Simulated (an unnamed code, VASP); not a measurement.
**TiHg: VASP beside the unnamed code**

The input INCAR:

```
SYSTEM = TiHg
PREC     = Accurate       ! precision mode
ENCUT    = 520            ! plane-wave cutoff, eV
EDIFF    = 1E-6           ! SCF threshold, eV
ISMEAR   = -1             ! smearing method
SIGMA    = 0.08           ! smearing width, eV
LREAL    = .FALSE.        ! projectors in reciprocal space
LASPH    = .TRUE.         ! aspherical terms in the spheres
NELM     = 60             ! most SCF steps
ALGO     = Normal         ! electronic algorithm
ISIF     = 2              ! what is computed and relaxed
LWAVE    = .FALSE.        ! write WAVECAR
LCHARG   = .TRUE.         ! write CHGCAR
LELF     = .TRUE.         ! ELF
LVHAR    = .TRUE.       
NBANDS   = 19             ! bands
```

The input KPOINTS:

```
regular mesh
0
G
  14 14 10
  0 0 0
```

The input POSCAR:

```
TiHg
1.0
    2.9488200000      0.0000000000      0.0000000000
    0.0000000000      2.9488200000      0.0000000000
    0.0000000000      0.0000000000      4.0410000000
Ti Hg
1 1
Direct
    0.5000000000      0.5000000000      0.5000000000
    0.0000000000      0.0000000000      0.0000000000
```

Input for the unnamed code:

```yaml
crystal:
  lattice:
    - [2.94882, 0.0, 0.0]
    - [0.0, 2.94882, 0.0]
    - [0.0, 0.0, 4.041]
  atoms:
    - { symbol: Ti, position: [0.5, 0.5, 0.5] }
    - { symbol: Hg, position: [0.0, 0.0, 0.0] }
kpoints:
  mp_grid: { grid: [14, 14, 10] }
  band_path:
    path:
      - [0.0, 0.0, 0.0]
      - [0.0, 0.5, 0.0]
      - [0.5, 0.5, 0.0]
      - [0.0, 0.0, 0.0]
      - [0.0, 0.0, 0.5]
      - [0.0, 0.5, 0.5]
      - [0.5, 0.5, 0.5]
      - [0.0, 0.0, 0.5]
      - [0.0, 0.5, 0.0]
    npoints: 5
scf:
  occupations: { method: fermi_dirac, width: 0.08 }
hamiltonian:
  xc: lda
  pseudopotentials: { kind: all_electron, lapw: { basis_error: 0.001 } }
output:
  forces: true
  stress: true
  eigenvalues: true
```

Change from the starting cell: equal xx and yy strain of -2 %.

Alike in both runs: task single point; functional LDA; k mesh 14 × 14 × 10; occupations fermi-dirac, width 0.08 eV; no spin polarisation.

```csv
,VASP,unnamed code
version,VASP 6.6.1,unnamed code
potentials or method,"VASP PAW LDA potentials, release 64 (Ti_sv, Hg), cutoff 520 eV","all-electron LAPW, scalar-relativistic"
```

The unnamed code gave:

```
pressure (GPa)                                                : -2.1
traceless stress, the component that is largest in VASP (GPa) : -0.11
```

Which values does VASP return?

Pressure (GPa): -1.1; traceless stress, the component that is largest in VASP (GPa): -0.16.

LDA's correlation is that of Perdew and Zunger in VASP and of Perdew and Wang (1992) in the unnamed code. The unnamed code ran all-electron here, and VASP with PAW potentials.

Spin-orbit coupling is off throughout.

Cost of the runs:

- unnamed code: 38 s of wall time on 1 thread of an Intel Xeon 6975P-C (Granite Rapids), started by `dft run input.yaml --threads 1 --pin off --max-ram 3072MiB --backend cpu --events-out ev --progress --plain --runs-dir out`.

Each run was timed once on a shared host, so it is rough. A time includes anything else that the run computed. The unnamed code was a development build.
